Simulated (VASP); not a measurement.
# CmAs in VASP: reference runs

Reference runs on CmAs: the cell as given and a disturbed copy.

Everything below comes from runs of VASP 6.6.1. Logs are shortened: lines on timing, memory, paths and dates and some standing lists are left out, and cuts for length are marked.

### Step 1. The cell of the first run

The structure is cubic, space group Fm-3m (No. 225). The conventional cell has a = 5.901 Å, b = 5.901 Å, c = 5.901 Å, α = 90.00°, β = 90.00°, γ = 90.00°. Within 3.9 Å of Cm (site symmetry m-3m) lie 6 As at 2.95 Å. Within 3.9 Å of As (site symmetry m-3m) lie 6 Cm at 2.95 Å.

### Step 2. Single point, PBE, collinear spin

File INCAR:

```
SYSTEM = CmAs
PREC = Accurate
ENCUT = 520
EDIFF = 1E-7
ISMEAR = -1
SIGMA = 0.05
LREAL = .FALSE.
LASPH = .TRUE.
NELM = 150
ALGO = Normal
ISIF = 2
LWAVE = .FALSE.
LCHARG = .TRUE.
ISPIN = 2
MAGMOM = 7 0
LORBIT = 11
LMAXMIX = 6
GGA = PE
LELF = .TRUE.
LVHAR = .TRUE.
NBANDS = 22
```

File KPOINTS:

```
regular mesh
0
G
  8 8 8
  0 0 0
```

File POSCAR:

```
CmAs
1.0
    0.0000000000      2.9505000000      2.9505000000
    2.9505000000      0.0000000000      2.9505000000
    2.9505000000      2.9505000000      0.0000000000
Cm As
1 1
Direct
    0.5000000000      0.5000000000      0.5000000000
    0.0000000000      0.0000000000      0.0000000000
```

Potentials or basis: VASP PAW PBE potentials, release 64 (Cm, As).

Run with:

```console
$ cat potpaw_PBE.64/Cm/POTCAR potpaw_PBE.64/As/POTCAR > POTCAR
$ mpirun -np 1 vasp_std > vasp.out
```

OUTCAR:

```text
SYSTEM = CmAs
   PREC = Accurate
   ENCUT = 520
   EDIFF = 1E-7
   ISMEAR = -1
   LREAL = .FALSE.
   LASPH = .TRUE.
   NELM = 150
   ISIF = 2
   ISPIN = 2
   LORBIT = 11
   GGA = PE

 ion  position               nearest neighbor table
   1  0.500  0.500  0.500-   2 2.95   2 2.95   2 2.95   2 2.95   2 2.95   2 2.95
   2  0.000  0.000  0.000-   1 2.95   1 2.95   1 2.95   1 2.95   1 2.95   1 2.95

  LATTYP: Found a face centered cubic cell.
 ALAT       =     5.9010000000

  Lattice vectors:

 A1 = (   0.0000000000,   2.9505000000,   2.9505000000)
 A2 = (   2.9505000000,   0.0000000000,   2.9505000000)
 A3 = (   2.9505000000,   2.9505000000,   0.0000000000)

Analysis of symmetry for initial positions (statically):
=====================================================================
 Subroutine PRICEL returns:
 Original cell was already a primitive cell.

 Routine SETGRP: Setting up the symmetry group for a
 face centered cubic supercell.

 Subroutine GETGRP returns: Found 48 space group operations
 (whereof 48 operations were pure point group operations)
 out of a pool of 48 trial point group operations.

The static configuration has the point symmetry O_h .

Analysis of symmetry for dynamics (positions and initial velocities):
=====================================================================
 Subroutine PRICEL returns:
 Original cell was already a primitive cell.

 Routine SETGRP: Setting up the symmetry group for a
 face centered cubic supercell.

 Subroutine GETGRP returns: Found 48 space group operations
 (whereof 48 operations were pure point group operations)
 out of a pool of 48 trial point group operations.

The dynamic configuration has the point symmetry O_h .

Analysis of structural, dynamic, and magnetic symmetry:
=====================================================================
 Subroutine PRICEL returns:
 Original cell was already a primitive cell.

 Routine SETGRP: Setting up the symmetry group for a
 face centered cubic supercell.

 Subroutine GETGRP returns: Found 48 space group operations
 (whereof 48 operations were pure point group operations)
 out of a pool of 48 trial point group operations.

The overall configuration has the point symmetry O_h .

 Subroutine INISYM returns: Found 48 space group operations
 (whereof 48 operations are pure point group operations),
 and found     1 'primitive' translations
[... 108 lines left out ...]
   EMIN   =  10.00;   EMAX   =-10.00  energy-range for DOS
   EFERMI =   0.00;   METHOD = LEGACY
   ISMEAR =    -1;   SIGMA  =   0.05  broadening in eV -4-tet -1-fermi 0-gaus
   EFERMI_NEDOS =   21; number of points for ismear=-14 and -15
   IALGO  =     38    algorithm
   IMIX   =      4    mixing-type and parameters
     AMIX     =   0.40;   BMIX     =  1.00
     AMIX_MAG =   1.60;   BMIX_MAG =  1.00
  volume/ion in A,a.u.               =      25.69       173.33
  Fermi-wavevector in a.u.,A,eV,Ry     =   1.252406  2.366704 21.341023  1.568521
  Thomas-Fermi vector in A             =   2.386308
   LORBIT       =     11    0 simple, 1 ext, 2 COOP (PROOUT), +10 PAW based schemes
   GGA     = PE    functional components
   LHFCALC =     F    Hartree Fock is set to
   AEXX    =    0.0000 exact exchange contribution
   IVDW    =     0    specifies the selected vdW correction
   LEPSILON=     F    determine dielectric tensor
   LRPA    =     F    only Hartree local field effects (RPA)
 spin polarized calculation
  energy-cutoff  :      520.00
  volume of cell :       51.37
 maximum number of plane-waves:      1411
   NGX = 15   NGY = 15   NGZ = 15

 number of electron      23.0000001 magnetization       6.9701439

 Free energy of the ion-electron system (eV)
  ---------------------------------------------------
  ext. energy  EPLUGINS =         0.00000000
  ---------------------------------------------------
  free energy    TOTEN  =       -25.06585360 eV

  energy without entropy =      -25.06304243  energy(sigma->0) =      -25.06444802

 E-fermi :   7.5152     XC(G=0): -10.5362

 val. band max:        7.5072667889   @ k =   0.5000   0.5000   0.0000
 cond. band min:       7.6848703462   @ k =   0.1250   0.1250   0.0000
 fundamental gap:      0.1776035573
 Fermi energy:         7.5152306768

 spin component 1

 k-point     1 :       0.0000    0.0000    0.0000
  band No.  band energies     occupation
      1     -44.3696      1.00000
      2     -14.0872      1.00000
      3     -14.0872      1.00000
      4     -14.0872      1.00000
      5      -3.7003      1.00000
      6       4.4245      1.00000
[... 589 lines left out ...]
     21      14.9289      0.00000
     22      17.0434      0.00000

 [... further k-points ...]

 spin component 2

 k-point     1 :       0.0000    0.0000    0.0000
  band No.  band energies     occupation
      1     -40.6603      1.00000
      2     -11.3745      1.00000
      3     -11.3745      1.00000
      4     -11.3745      1.00000
      5      -3.6388      1.00000
      6       6.7277      1.00000
[... 589 lines left out ...]
     21      15.9328      0.00000
     22      17.9008      0.00000

 [... further k-points ...]
[... 5 lines left out ...]
  --------------------------------------------------------------------------------------
  -------------------------------------------------------------------------------------
  Total        0.1848380      0.1848380      0.1848380      0.0000000      0.0000000     -0.0000000
  in kB        5.7648106      5.7648106      5.7648106      0.0000000      0.0000000     -0.0000000
  external PRESSURE =       5.7648106 kB  Pullay stress =       0.0000000 kB

 VOLUME and BASIS-vectors are now :
 -----------------------------------------------------------------------------
  energy-cutoff  :      520.00
  volume of cell :       51.37
      direct lattice vectors                 reciprocal lattice vectors
     0.000000000  2.950500000  2.950500000    -0.169462803  0.169462803  0.169462803
     2.950500000  0.000000000  2.950500000     0.169462803 -0.169462803  0.169462803
     2.950500000  2.950500000  0.000000000     0.169462803  0.169462803 -0.169462803

 POSITION                                       TOTAL-FORCE (eV/Angst)
 -----------------------------------------------------------------------------------
      2.95050      2.95050      2.95050        -0.000000     -0.000000     -0.000000
      0.00000      0.00000      0.00000         0.000000      0.000000      0.000000
 -----------------------------------------------------------------------------------
    total drift:                               -0.000000     -0.000000      0.000000

  FREE ENERGIE OF THE ION-ELECTRON SYSTEM (eV)
  ---------------------------------------------------
  free  energy   TOTEN  =       -25.0658536050 eV

  energy  without entropy=      -25.0630424303  energy(sigma->0) =      -25.06444802

 total charge

# of ion       s       p       d       f       tot
--------------------------------------------------
    1        2.154   6.261   0.738   6.984  16.136
    2        1.209   1.638   0.019   0.000   2.865
--------------------------------------------------
tot          3.363   7.898   0.757   6.984  19.002

 magnetization (x)

# of ion       s       p       d       f       tot
--------------------------------------------------
    1        0.020  -0.104   0.167   6.657   6.739
    2       -0.011  -0.090   0.009   0.000  -0.091
--------------------------------------------------
tot          0.009  -0.194   0.176   6.657   6.648
```

Wall time 3.4 min (1 thread of Intel Xeon Platinum 8375C at 2.90GHz (Ice Lake), shared host); peak memory 0.25 GiB.

What came out:

```
Free energy                                           : -25.0659 eV
Pressure                                              : 0.6 GPa
Band gap on the k mesh                                : zero (filled and empty bands overlap)
Net moment                                            : 6.97 μB per cell
Site moments                                          : Cm +6.74; As -0.09 μB
Valence electrons inside the program's atomic spheres : Cm 16.14; As 2.87
```

Caveat: the magnetic or orbital state may not be the lowest; spin-orbit coupling is left out, which moves the levels of the heavy elements.

### Step 3. Single point, PBE, collinear spin (atoms moved at random)

File INCAR:

```
SYSTEM = CmAs
PREC     = Accurate       ! precision mode
ENCUT    = 520            ! plane-wave cutoff, eV
EDIFF    = 1E-7           ! SCF threshold, eV
ISMEAR   = -1             ! smearing method
SIGMA    = 0.05           ! smearing width, eV
LREAL    = .False.        ! projectors in reciprocal space
LASPH    = .True.         ! aspherical terms in the spheres
NELM     = 100            ! most SCF steps
ALGO     = Normal         ! electronic algorithm
ISIF     = 2              ! what is computed and relaxed
LWAVE    = .False.        ! write WAVECAR
LCHARG   = .False.        ! write CHGCAR
ISPIN    = 2              ! spin polarisation
MAGMOM   = 7 0            ! initial moments
LORBIT   = 11             ! projections on sites
LMAXMIX  = 6              ! l up to which the mixer works
GGA      = PE             ! functional
NBANDS   = 22             ! bands
```

File KPOINTS:

```
regular mesh
0
Gamma
  8 8 8
  0 0 0
```

File POSCAR:

```
CmAs
1.0
    0.0000000000      2.9505000000      2.9505000000
    2.9505000000      0.0000000000      2.9505000000
    2.9505000000      2.9505000000      0.0000000000
Cm As
1 1
Direct
    0.5226470000      0.5106780000      0.4838350000
    0.0009230000     -0.0040180000      0.0116200000
```

Potentials or basis: VASP PAW PBE potentials, release 64 (Cm, As).

Run with:

```console
$ cat potpaw_PBE.64/Cm/POTCAR potpaw_PBE.64/As/POTCAR > POTCAR
$ mpirun -np 1 vasp_std > vasp.out
```

Run time: 13 min. Hardware: 1 thread of Intel Xeon Platinum 8259CL at 2.50GHz (Skylake/Cascade Lake), shared host; peak memory 0.61 GiB.

It converged, with:

| Quantity | Value |
| --- | --- |
| Free energy | -25.0352 eV |
| Pressure | 0.9 GPa |
| Largest force | 0.526 eV/Å |
| Band gap on the k mesh | zero (filled and empty bands overlap) |
| Net moment | 6.97 μB per cell |
| Site moments | Cm +6.74; As -0.09 μB |
| Valence electrons inside the program's atomic spheres | Cm 16.14; As 2.87 |

Forces on the atoms (eV/Å):
```
Cm   0.173  0.080 -0.491
As  -0.173 -0.080  0.491
```

Stress tensor (GPa, compression positive):
```
 0.65 -0.02  0.14
-0.02  0.54  0.07
 0.14  0.07  1.60
```

Levels at points of the mesh, in eV from the Fermi level:
Spin up:
| k point | band 11 | band 12 | band 13 | band 14 | band 15 | band 16 | band 17 | band 18 | band 19 | band 20 |
| --- | --- | --- | --- | --- | --- | --- | --- | --- | --- | --- |
| (0.00, 0.00, 0.00) | -2.56 | -2.56 | 0.57 | 0.60 | 0.84 | 0.93 | 1.37 | 1.43 | 1.99 | 2.20 |
| (0.50, 0.00, 0.00) | -2.63 | -2.56 | -2.55 | -2.44 | -2.41 | 3.70 | 3.73 | 3.80 | 4.04 | 7.73 |
| (0.00, 0.50, 0.00) | -2.63 | -2.56 | -2.55 | -2.44 | -2.40 | 3.69 | 3.73 | 3.80 | 4.03 | 7.70 |
| (0.00, 0.00, 0.50) | -2.64 | -2.56 | -2.55 | -2.44 | -2.42 | 3.71 | 3.74 | 3.80 | 4.04 | 7.77 |
| (0.50, 0.50, 0.50) | -2.64 | -2.56 | -2.55 | -2.44 | -2.40 | 3.68 | 3.73 | 3.79 | 4.03 | 7.68 |
| (0.50, 0.50, 0.00) | -2.66 | -2.60 | -2.38 | -1.08 | -0.06 | -0.04 | 2.78 | 3.25 | 4.79 | 4.79 |
| (0.00, 0.50, 0.50) | -2.66 | -2.60 | -2.38 | -1.17 | -0.08 | 0.08 | 2.78 | 3.27 | 4.79 | 4.79 |
| (0.50, 0.00, 0.50) | -2.66 | -2.60 | -2.38 | -1.18 | -0.08 | 0.09 | 2.78 | 3.27 | 4.79 | 4.79 |
Spin down:
| k point | band 5 | band 6 | band 7 | band 8 | band 9 | band 10 | band 11 | band 12 |
| --- | --- | --- | --- | --- | --- | --- | --- | --- |
| (0.00, 0.00, 0.00) | -11.20 | -0.87 | -0.86 | -0.86 | 0.87 | 1.37 | 1.37 | 1.37 |
| (0.50, 0.00, 0.00) | -9.40 | -4.54 | -2.16 | -2.15 | 0.82 | 0.99 | 1.00 | 1.22 |
| (0.00, 0.50, 0.00) | -9.40 | -4.54 | -2.16 | -2.14 | 0.82 | 0.99 | 0.99 | 1.22 |
| (0.00, 0.00, 0.50) | -9.40 | -4.54 | -2.17 | -2.16 | 0.82 | 0.99 | 1.00 | 1.22 |
| (0.50, 0.50, 0.50) | -9.39 | -4.54 | -2.16 | -2.14 | 0.82 | 0.99 | 0.99 | 1.22 |
| (0.50, 0.50, 0.00) | -10.32 | -2.00 | -1.08 | -1.05 | -0.23 | 1.08 | 1.10 | 1.18 |
| (0.00, 0.50, 0.50) | -10.32 | -2.01 | -1.20 | -1.05 | -0.12 | 1.08 | 1.12 | 1.18 |
| (0.50, 0.00, 0.50) | -10.32 | -2.01 | -1.21 | -1.05 | -0.11 | 1.08 | 1.12 | 1.18 |

Caveat: the cell differs from its parent crystal (atoms moved at random); the magnetic or orbital state may not be the lowest; spin-orbit coupling is left out, which moves the levels of the heavy elements.

The gap in the log of VASP goes by the Fermi energy; the results here count the filled bands.